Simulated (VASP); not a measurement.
A run of VASP 6.6.1 is set up as follows.

File INCAR:

```
PREC     = Accurate       # precision mode
ENCUT    = 520            # plane-wave cutoff, eV
EDIFF    = 1E-6           # SCF threshold, eV
ISMEAR   = 0              # smearing method
SIGMA    = 0.04           # smearing width, eV
LREAL    = F              # projectors in reciprocal space
LASPH    = T              # aspherical terms in the spheres
NELM     = 120            # most SCF steps
ALGO     = Normal         # electronic algorithm
ISIF     = 2              # what is computed and relaxed
LWAVE    = F              # write WAVECAR
LCHARG   = F              # write CHGCAR
LDIPOL   = T            
IDIPOL   = 3            
DIPOL    = 0.5 0.5 0.643
GGA      = PS             # functional
IVDW     = 13             # dispersion correction
NBANDS   = 26             # bands
GGA_COMPAT= F            
NELMDL   = -8
```

KPOINTS

```
regular mesh
0
Gamma
  9 9 1
```

The input POSCAR:

```
C
1.0
    4.9137360773      0.0000000000      0.0000000000
   -2.4568680386      4.2554202705      0.0000000000
    0.0000000000      0.0000000000     21.3530624744
C
8
Direct
    0.0000000000      0.3333333333      0.6412495040
    0.0009463629      0.8337237534      0.6433278528
    0.4994440571      0.3323869704      0.6433278528
    0.4996095799      0.8338892762      0.6433278528
    0.1672226095      0.1662762466      0.6433278528
    0.1670570867      0.6676130296      0.6433278528
    0.6657203037      0.1661107238      0.6433278528
    0.6666666667      0.6666666667      0.6412495040
```

Potentials or basis: VASP PAW PBE potentials, release 64 (C).

Launch:

```bash
$ cat potpaw_PBE.64/C/POTCAR > POTCAR
$ mpirun -np 1 vasp_std > vasp.out
```

Problem. What does it give for the largest force?

Solution. 0.587 eV/Å.

Problem. Predict the band gap on the k mesh.

Solution. Zero (filled and empty bands touch).

Problem. Predict the dispersion energy per atom.

Solution. -0.049 eV.

Forces on the atoms (eV/Å):
```
C    0.000  0.000  0.587
C   -0.317 -0.140 -0.196
C    0.037  0.345 -0.196
C    0.280 -0.205 -0.196
C   -0.317  0.140 -0.196
C    0.037 -0.345 -0.196
C    0.280  0.205 -0.196
C    0.000  0.000  0.587
```

Caveat: the PAW data sets were made with another functional, which shifts forces and pressure a little.

Timing: the PBEsol+D4 single point behind this (8 atoms in its input) needed 3.6 min (wall time) on one MPI rank of Intel Xeon 8481C. The host was shared with other jobs, which can slow a run.
